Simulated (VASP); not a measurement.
Write the native input for VASP 6.6.1 that does the following.

* Task: single point
* Functional: PBE
* Potentials or basis: VASP PAW PBE potentials, release 64 (Li_sv, Pr_3, N), 4f in core
* Cutoff: 750 eV
* k mesh: 4 × 4 × 4
* Occupations: gaussian, width 0.2 eV
* Spin: no spin polarisation
* Dipole correction: no
* Mended: yes
* Further INCAR settings: ALGO = Normal; EDIFF = 1e-06; NBANDS = 32

The structure of LiPr3N2 lies in POSCAR:

```
LiPr3N2
1.0
    3.3384529054     -6.5969776427      0.0000000000
    3.3384529054      6.5969776427      0.0000000000
    0.0000000000      0.0000000000      3.5118726620
Li Pr N
1 3 2
Direct
    0.5000000000      0.5000000000      0.0000000000
    0.2807005788      0.7192994212      0.0000000000
    0.7192994212      0.2807005788      0.0000000000
    0.0000000000      0.0000000000      0.5000000000
    0.0000000000      0.5000000000      0.5000000000
    0.5000000000      0.0000000000      0.5000000000
```

The cell was built from a structure type or drawn by symmetry, and may not be a known phase.

One way to write it, as run:

INCAR

```
PREC = Accurate ; ENCUT = 750
EDIFF = 1E-6 ; ISMEAR = 0
SIGMA = 0.2 ; LREAL = F
LASPH = T ; NELM = 200
ALGO = Normal ; ISIF = 2
LWAVE = F ; LCHARG = F
GGA = PE ; NBANDS = 32
GGA_COMPAT = F ; LMAXMIX = 6
```

KPOINTS

```
regular mesh
0
Gamma
  4 4 4
```

Potentials or basis: VASP PAW PBE potentials, release 64 (Li_sv, Pr_3, N), 4f in core.

The run is started by

```sh
$ cat potpaw_PBE.64/Li_sv/POTCAR potpaw_PBE.64/Pr_3/POTCAR potpaw_PBE.64/N/POTCAR > POTCAR
$ mpirun -np 1 vasp_std > vasp.out
```

It gave:

```yaml
Pressure: -0.1 GPa
Largest_force: 0.034 eV/Å
Band_gap_on_the_k_mesh: zero (bands 23 and 24 overlap by 0.44 eV)
```

Caveat: the k points lie up to 0.45 Å⁻¹ apart; spin-orbit coupling is left out, which moves the levels of the heavy elements; the 4f electrons are frozen in the core, so they carry no moment and show no levels; the run has no spin polarisation.

It took 2.2 min on 1 thread of Intel(R) Xeon(R) 6975P-C (Granite Rapids) (shared host), peak memory 0.49 GiB.
